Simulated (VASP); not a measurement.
Input of a VASP 6.6.1 run:

Contents of INCAR:

```
SYSTEM = TiC
  PREC = Accurate
  ENCUT = 600
  EDIFF = 1E-6
  ISMEAR = 0
  SIGMA = 0.1
  LREAL = .FALSE.
  LASPH = .TRUE.
  NELM = 120
  ALGO = Normal
  ISIF = 2
  LWAVE = .FALSE.
  LCHARG = .FALSE.
  GGA = PE
  IVDW = 12
  NBANDS = 15
  GGA_COMPAT = .FALSE.
```

KPOINTS

```
Automatic mesh
0
G
  16 16 16
  0 0 0
```

File POSCAR:

```
TiC
1.0
    0.0000000000      2.1453566595      2.1453566595
    2.1453566595      0.0000000000      2.1453566595
    2.1453566595      2.1453566595      0.0000000000
Ti C
1 1
Direct
    0.0000000000      0.0000000000      0.0000000000
    0.5000000000      0.5000000000      0.5000000000
```

Potentials or basis: VASP PAW PBE potentials, release 64 (Ti_sv, C).

The run is started by

```console
$ cat potpaw_PBE.64/Ti_sv/POTCAR potpaw_PBE.64/C/POTCAR > POTCAR
$ mpirun -np 1 vasp_std > vasp.out
```

(1) Predict the band gap on the k mesh.

(2) What does it give for the pressure?

Answers

(1) zero (bands 8 and 9 overlap by 1.11 eV).

(2) 0.2 GPa.

Cost: the PBE+D3(BJ) single point behind this (2 atoms in its input) took 53 s of wall time on one MPI rank of Intel Xeon (Emerald Rapids). The host was shared with other jobs, which can slow a run.
